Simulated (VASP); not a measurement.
# Ni (Cmce) in VASP: single point with PBE

Aim: the single point of Ni with PBE.

Everything below comes from runs of VASP 6.6.1. Logs are shortened: lines on timing, memory, paths and dates and some standing lists are left out, and cuts for length are marked.

**1. The cell of the first run**

It takes space group Cmce (No. 64, orthorhombic). Conventional cell: a = 3.814 Å, b = 6.460 Å, c = 3.815 Å, α = 90.00°, β = 90.00°, γ = 90.00°. Ni (site symmetry m) has 7 Ni at 2.09 to 2.35 Å within 2.8 Å.

**2. Single point, PBE**

Contents of INCAR:

```
  PREC = Accurate
  ENCUT = 520
  EDIFF = 1E-6
  ISMEAR = -1
  SIGMA = 0.1
  LREAL = F
  LASPH = T
  NELM = 100
  ALGO = Normal
  ISIF = 2
  LWAVE = F
  LCHARG = F
  GGA = PE
  NBANDS = 28
```

Contents of KPOINTS:

```
regular mesh
0
Gamma
  10 10 8
```

Contents of POSCAR:

```
Ni
1.0
    1.9070160000      3.2300790000      0.0000000000
    1.9070160000     -3.2300790000      0.0000000000
    0.0000000000      0.0000000000     -3.8148750000
Ni
4
Direct
    0.1549000000      0.8451000000      0.9190000000
    0.3451000000      0.6549000000      0.4190000000
    0.8451000000      0.1549000000      0.0810000000
    0.6549000000      0.3451000000      0.5810000000
```

Potentials or basis: VASP PAW PBE potentials, release 64 (Ni).

On the command line:

```console
$ cat potpaw_PBE.64/Ni/POTCAR > POTCAR
$ mpirun -np 1 vasp_std > vasp.out
```

OUTCAR:

```text
PREC = Accurate
   ENCUT = 520
   EDIFF = 1E-6
   ISMEAR = -1
   LREAL = F
   LASPH = T
   NELM = 100
   ISIF = 2
   GGA = PE

 ion  position               nearest neighbor table
   1  0.155  0.845  0.919-   3 2.09   2 2.27   2 2.27   4 2.30   4 2.30   3 2.35   3 2.35
   2  0.345  0.655  0.419-   4 2.09   1 2.27   1 2.27   3 2.30   3 2.30   4 2.35   4 2.35
   3  0.845  0.155  0.081-   1 2.09   4 2.27   4 2.27   2 2.30   2 2.30   1 2.35   1 2.35
   4  0.655  0.345  0.581-   2 2.09   3 2.27   3 2.27   1 2.30   1 2.30   2 2.35   2 2.35

  LATTYP: Found a base centered orthorhombic cell.
 ALAT       =     3.8140320000
 B/A-ratio  =     1.6937870474
 C/A-ratio  =     1.0002210259

  Lattice vectors:

 A1 = (   1.9070160000,   3.2300790000,   0.0000000000)
 A2 = (   1.9070160000,  -3.2300790000,   0.0000000000)
 A3 = (   0.0000000000,   0.0000000000,  -3.8148750000)

Analysis of symmetry for initial positions (statically):
=====================================================================
 Subroutine PRICEL returns:
 Original cell was already a primitive cell.

 Routine SETGRP: Setting up the symmetry group for a
 base centered orthorhombic supercell.

 Subroutine GETGRP returns: Found  8 space group operations
 (whereof  4 operations were pure point group operations)
 out of a pool of  8 trial point group operations.

The static configuration has the point symmetry C_2h.
 The point group associated with its full space group is D_2h.

Analysis of symmetry for dynamics (positions and initial velocities):
=====================================================================
 Subroutine PRICEL returns:
 Original cell was already a primitive cell.

 Routine SETGRP: Setting up the symmetry group for a
 base centered orthorhombic supercell.

 Subroutine GETGRP returns: Found  8 space group operations
 (whereof  4 operations were pure point group operations)
 out of a pool of  8 trial point group operations.

The dynamic configuration has the point symmetry C_2h.
 The point group associated with its full space group is D_2h.

 Subroutine INISYM returns: Found  8 space group operations
 (whereof  4 operations are pure point group operations),
 and found     1 'primitive' translations

----------------------------------------------------------------------------------------

                                     Primitive cell

  volume of cell :      46.9978

  direct lattice vectors                    reciprocal lattice vectors
     1.907016000  3.230079000  0.000000000     0.262189725  0.154794976  0.000000000
     1.907016000 -3.230079000  0.000000000     0.262189725 -0.154794976  0.000000000
     0.000000000  0.000000000 -3.814875000     0.000000000  0.000000000 -0.262131787

  length of vectors
     3.751015912  3.751015912  3.814875000     0.304474853  0.304474853  0.262131787

  position of ions in fractional coordinates (direct lattice)
     0.154900000  0.845100000  0.919000000
     0.345100000  0.654900000  0.419000000
     0.845100000  0.154900000  0.081000000
     0.654900000  0.345100000  0.581000000

  ion indices of the primitive-cell ions
   primitive index   ion index
                 1           1
                 2           2
                 3           3
                 4           4

----------------------------------------------------------------------------------------

 KPOINTS: regular mesh

Automatic generation of k-mesh.
 Grid dimensions read from file:
 generate k-points for:   10   10    8

 Generating k-lattice:

  Cartesian coordinates                     Fractional coordinates (reciprocal lattice)
     0.026218972  0.015479498  0.000000000     0.100000000  0.000000000  0.000000000
     0.026218972 -0.015479498  0.000000000     0.000000000  0.100000000  0.000000000
     0.000000000  0.000000000 -0.032766473     0.000000000  0.000000000  0.125000000

  Length of vectors
     0.030447485  0.030447485  0.032766473

  Shift w.r.t. Gamma in fractional coordinates (k-lattice)
     0.000000000  0.000000000  0.000000000

 Subroutine IBZKPT returns following result:
 ===========================================

 Found    155 irreducible k-points:

 Following reciprocal coordinates:
            Coordinates               Weight
  0.000000  0.000000  0.000000      1.000000
  0.100000  0.000000  0.000000      4.000000
  0.200000  0.000000  0.000000      4.000000
  0.300000 -0.000000  0.000000      4.000000
  0.400000  0.000000  0.000000      4.000000
  0.500000 -0.000000  0.000000      2.000000
[... 16 lines left out ...]
  0.300000  0.300000  0.000000      2.000000
  0.400000  0.300000  0.000000      4.000000
 [... further k-points ...]
   k-points           NKPTS =    155   k-points in BZ     NKDIM =    155   number of bands    NBANDS=     28
   number of dos      NEDOS =    301   number of ions     NIONS =      4
   total plane-waves  NPLWV =  21952
   dimension x,y,z NGX =    28 NGY =   28 NGZ =   28
   dimension x,y,z NGXF=    56 NGYF=   56 NGZF=   56
   ions per type =               4
   NGX,Y,Z   is equivalent  to a cutoff of  12.41, 12.41, 12.20 a.u.
   NGXF,Y,Z  is equivalent  to a cutoff of  24.82, 24.82, 24.40 a.u.
 SYSTEM =  unknown system
   PREC   = accura    normal or accurate (medium, high low for compatibility)
   ISTART =      0    job   : 0-new  1-cont  2-samecut
   ICHARG =      2    charge: 1-file 2-atom 10-const
   ISPIN  =      1    spin polarized calculation?
   LNONCOLLINEAR =      F non collinear calculations
   LSORBIT =      F    spin-orbit coupling
   LASPH  =      T    aspherical Exc in radial PAW
   ENCUT  =  520.0 eV  38.22 Ry    6.18 a.u.   6.97  6.97  7.09*2*pi/ulx,y,z
   NELM   =    100;   NELMIN=  2; NELMDL= -5     # of ELM steps
   EDIFF  = 0.1E-05   stopping-criterion for ELM
   LREAL  =      F    real-space projection
   EDIFFG = 0.1E-04   stopping-criterion for IOM
   NSW    =      0    number of steps for IOM
   IBRION =     -1    ionic relax: 0-MD 1-quasi-New 2-CG
   NFREE  =      0    steps in history (QN), initial steepest desc. (CG)
   ISIF   =      2    stress and relaxation
   ISYM   =      2    0-nonsym 1-usesym 2-fastsym
   POTIM  = 0.5000    time-step for ionic-motion
   TEBEG  =    0.0;   TEEND  =   0.0 temperature during run
   PSTRESS=    0.0 pullay stress
   NELECT =      40.0000    total number of electrons
   NUPDOWN=      -1.0000    fix difference up-down
   EMIN   =  10.00;   EMAX   =-10.00  energy-range for DOS
   EFERMI =   0.00;   METHOD = LEGACY
   ISMEAR =    -1;   SIGMA  =   0.10  broadening in eV -4-tet -1-fermi 0-gaus
   EFERMI_NEDOS =   21; number of points for ismear=-14 and -15
   IALGO  =     38    algorithm
   IMIX   =      4    mixing-type and parameters
     AMIX     =   0.40;   BMIX     =  1.00
     AMIX_MAG =   1.60;   BMIX_MAG =  1.00
  volume/ion in A,a.u.               =      11.75        79.29
  Fermi-wavevector in a.u.,A,eV,Ry     =   1.551442  2.931800 32.748849  2.406973
  Thomas-Fermi vector in A             =   2.655961
   LORBIT       =      0    0 simple, 1 ext, 2 COOP (PROOUT), +10 PAW based schemes
   GGA     = PE    functional components
   LHFCALC =     F    Hartree Fock is set to
   AEXX    =    0.0000 exact exchange contribution
   IVDW    =     0    specifies the selected vdW correction
   LEPSILON=     F    determine dielectric tensor
   LRPA    =     F    only Hartree local field effects (RPA)
 non-spin polarized calculation
  energy-cutoff  :      520.00
  volume of cell :       47.00
 maximum number of plane-waves:      1282
   NGX = 13   NGY = 13   NGZ = 15

 number of electron      39.9999997 magnetization

 Free energy of the ion-electron system (eV)
  ---------------------------------------------------
  ext. energy  EPLUGINS =         0.00000000
  ---------------------------------------------------
  free energy    TOTEN  =       -19.04656385 eV

  energy without entropy =      -18.72739429  energy(sigma->0) =      -18.88697907

 E-fermi :   8.3542     XC(G=0): -12.6332

 val. band max:        8.3526958934   @ k =   0.1000   0.0000   0.5000
 cond. band min:       8.3562853340   @ k =  -0.4000   0.4000   0.2500
 fundamental gap:      0.0035894406
 Fermi energy:         8.3542499252

 k-point     1 :       0.0000    0.0000    0.0000
  band No.  band energies     occupation
      1      -0.0723      2.00000
      2       4.5268      2.00000
      3       4.6023      2.00000
      4       4.6481      2.00000
      5       5.1466      2.00000
      6       5.1757      2.00000
[... 20 lines left out ...]
     27      17.2041      0.00000
     28      18.3795      0.00000

 k-point     2 :       0.1000    0.0000    0.0000
  band No.  band energies     occupation
      1       0.0766      2.00000
      2       4.4316      2.00000
      3       4.5648      2.00000
      4       4.8539      2.00000
      5       5.1004      2.00000
      6       5.2549      2.00000
[... 20 lines left out ...]
     27      18.6745      0.00000
     28      19.6954      0.00000

 k-point     3 :       0.2000    0.0000    0.0000
  band No.  band energies     occupation
      1       0.5163      2.00000
      2       4.3174      2.00000
      3       4.6726      2.00000
      4       4.9926      2.00000
      5       5.0506      2.00000
      6       5.2711      2.00000
[... 20 lines left out ...]
     27      20.1766      0.00000
     28      20.6513      0.00000

 k-point     4 :       0.3000   -0.0000    0.0000
  band No.  band energies     occupation
      1       1.2239      2.00000
      2       4.2975      2.00000
      3       4.7424      2.00000
      4       4.8229      2.00000
      5       5.0561      2.00000
      6       5.1547      2.00000
[... 578 lines left out ...]
     27      19.6920      0.00000
     28      19.7811      0.00000

 k-point    23 :       0.3000    0.3000    0.0000
  band No.  band energies     occupation
      1       3.2476      2.00000
      2       3.9136      2.00000
      3       4.0974      2.00000
      4       4.4970      2.00000
      5       4.9232      2.00000
      6       5.0116      2.00000
[... 20 lines left out ...]
     27      18.7928      0.00000
     28      19.7024      0.00000

 k-point    24 :       0.4000    0.3000    0.0000
  band No.  band energies     occupation
      1       3.2388      2.00000
      2       3.8265      2.00000
      3       4.0655      2.00000
      4       4.4245      2.00000
      5       4.9533      2.00000
      6       4.9851      2.00000
[... 20 lines left out ...]
     27      18.2595      0.00000
     28      19.8277      0.00000

 [... further k-points ...]
[... 5 lines left out ...]
  --------------------------------------------------------------------------------------
  -------------------------------------------------------------------------------------
  Total        4.7307141      8.4921339      5.3282256      0.0000000      0.0000000      0.0000000
  in kB      161.2721935    289.5007050    181.6416338      0.0000000      0.0000000      0.0000000
  external PRESSURE =     210.8048441 kB  Pullay stress =       0.0000000 kB

 VOLUME and BASIS-vectors are now :
 -----------------------------------------------------------------------------
  energy-cutoff  :      520.00
  volume of cell :       47.00
      direct lattice vectors                 reciprocal lattice vectors
     1.907016000  3.230079000  0.000000000     0.262189725  0.154794976  0.000000000
     1.907016000 -3.230079000  0.000000000     0.262189725 -0.154794976  0.000000000
     0.000000000  0.000000000 -3.814875000     0.000000000  0.000000000 -0.262131787

 POSITION                                       TOTAL-FORCE (eV/Angst)
 -----------------------------------------------------------------------------------
      1.90702     -2.22940     -3.50587         0.000000      0.496820     -0.168756
      1.90702     -1.00068     -1.59843         0.000000     -0.496820     -0.168756
      1.90702      2.22940     -0.30900         0.000000     -0.496820      0.168756
      1.90702      1.00068     -2.21644         0.000000      0.496820      0.168756
 -----------------------------------------------------------------------------------
    total drift:                                0.000000      0.000000     -0.000000

  FREE ENERGIE OF THE ION-ELECTRON SYSTEM (eV)
  ---------------------------------------------------
  free  energy   TOTEN  =       -19.0465638454 eV

  energy  without entropy=      -18.7273942939  energy(sigma->0) =      -18.88697907
```

Wall time 2.7 min (1 thread of Intel Xeon Platinum 8259CL at 2.50GHz (Skylake/Cascade Lake), shared host); peak memory 0.27 GiB.

Results:

```yaml
Free_energy: -19.0466 eV
Pressure: 21.1 GPa
Largest_force: 0.525 eV/Å
Band_gap_on_the_k_mesh: zero (bands 20 and 21 overlap by 0.25 eV)
```

Forces in eV/Å, atoms in the order of the input:
```
Ni   0.000  0.497 -0.169
Ni   0.000 -0.497 -0.169
Ni   0.000 -0.497  0.169
Ni   0.000  0.497  0.169
```

Caveat: the stress differs along the axes, from 16 to 29 GPa; the run has no spin polarisation. Spin polarisation is off, so any magnetic state and its effect on volume and gap are missing.
